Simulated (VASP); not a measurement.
A run of VASP 6.6.1 is set up as follows.

Contents of INCAR:

```
SYSTEM = Lu
PREC = Accurate
ENCUT = 520
EDIFF = 1E-7
ISMEAR = -1
SIGMA = 0.05
LREAL = .False.
LASPH = .True.
NELM = 80
ALGO = Normal
ISIF = 2
LWAVE = .False.
LCHARG = .False.
GGA = PE
NBANDS = 32
```

Contents of KPOINTS:

```
Automatic mesh
0
Gamma
  15 15 15
  0 0 0
```

Contents of POSCAR:

```
Lu
1.0
   -2.7829531803      2.7829531803      1.5340750168
    2.7829531803     -2.7829531803      1.5340750168
    2.7829531803      2.7829531803     -1.5340750168
Lu
2
Direct
   -0.3750000000     -0.1250000000     -0.2500000000
    0.3750000000      0.1250000000      0.2500000000
```

Potentials or basis: VASP PAW PBE potentials, release 64 (Lu).

Launch:

```sh
$ cat potpaw_PBE.64/Lu/POTCAR > POTCAR
$ mpirun -np 1 vasp_std > vasp.out
```

What does it give for the band gap on the k mesh?

Zero (bands 25 and 26 overlap by 1.61 eV).

Estimate the pressure.

13.8 GPa.

Stress tensor (GPa, compression positive):
```
13.80  0.00  0.00
 0.00 13.80  0.00
 0.00  0.00 13.72
```

Caveat: the cell stands under pressure; spin-orbit coupling is left out, which moves the levels of the heavy elements.

Timing: the PBE single point behind this (2 atoms in its input) took 4.3 min of wall time on one MPI rank of AMD EPYC 7R13. The host was shared with other jobs.
